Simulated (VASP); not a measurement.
Write the native input for VASP 6.6.1 that does the following.

| Property | Result |
| --- | --- |
| Task | relaxation of cell and atoms |
| Functional | PBE |
| Potentials or basis | VASP PAW PBE potentials, release 64 (Si, B) |
| Cutoff | 500 eV |
| k mesh | 4 × 4 × 4 |
| Occupations | gaussian, width 0.2 eV |
| Spin | no spin polarisation |
| Dipole correction | no |
| Further INCAR settings | ALGO = Normal; EDIFF = 1e-07; IBRION = 2; EDIFFG = -0.08; NSW = 36; ISIF = 3 |

The structure of Si3B4 lies in POSCAR:

```
Si3B4
1.0
    4.5168232000      0.0000000000      0.0000000000
   -2.2584116000      3.9116836300      0.0000000000
    0.0000000000      0.0000000000      4.5834739300
Si B
3 4
Direct
    0.5000000000      0.0000000000      0.0000000000
    0.0000000000      0.5000000000      0.0000000000
    0.5000000000      0.5000000000      0.0000000000
    0.0000000000      0.0000000000      0.2596834300
    0.0000000000      0.0000000000      0.7403165700
    0.3333333300      0.6666666700      0.5000000000
    0.6666666700      0.3333333300      0.5000000000
```

The cell was generated, and may not be a known phase.

One way to write it, as run:

INCAR

```
PREC = Accurate
ENCUT = 500
EDIFF = 1E-7
ISMEAR = 0
SIGMA = 0.2
LREAL = False
LASPH = True
NELM = 120
ALGO = Normal
ISIF = 3
LWAVE = False
LCHARG = False
GGA = PE
IBRION = 2
NSW = 36
EDIFFG = -0.08
GGA_COMPAT = False
NELMIN = 4
```

KPOINTS

```
regular mesh
0
Gamma
  4 4 4
```

Potentials or basis: VASP PAW PBE potentials, release 64 (Si, B).

Run with:

```sh
$ cat potpaw_PBE.64/Si/POTCAR potpaw_PBE.64/B/POTCAR > POTCAR
$ mpirun -np 1 vasp_std > vasp.out
```

Results of the run:

```
Relaxed volume                        : 10.70 Å³/atom
Relaxed cell                          : a = 5.291 Å, b = 5.291 Å, c = 3.088 Å, α = 90.00°, β = 90.00°, γ = 120.00°
Space group after relaxing (to 0.1 Å) : P6/mmm (No. 191)
Pressure after relaxing               : -0.2 GPa
Largest force after relaxing          : 0.007 eV/Å
Band gap on the k mesh                : zero (bands 12 and 13 overlap by 2.57 eV)
```

Caveat: the k points lie up to 0.51 Å⁻¹ apart in the final cell, too coarse for converged energies and pressures of a metal; a cell axis changed by over 15 % at a fixed basis, so the end point is rough.

Run time: 5.6 min on 1 thread of Intel(R) Xeon(R) Processor (Emerald Rapids) (shared host), peak memory 0.21 GiB.
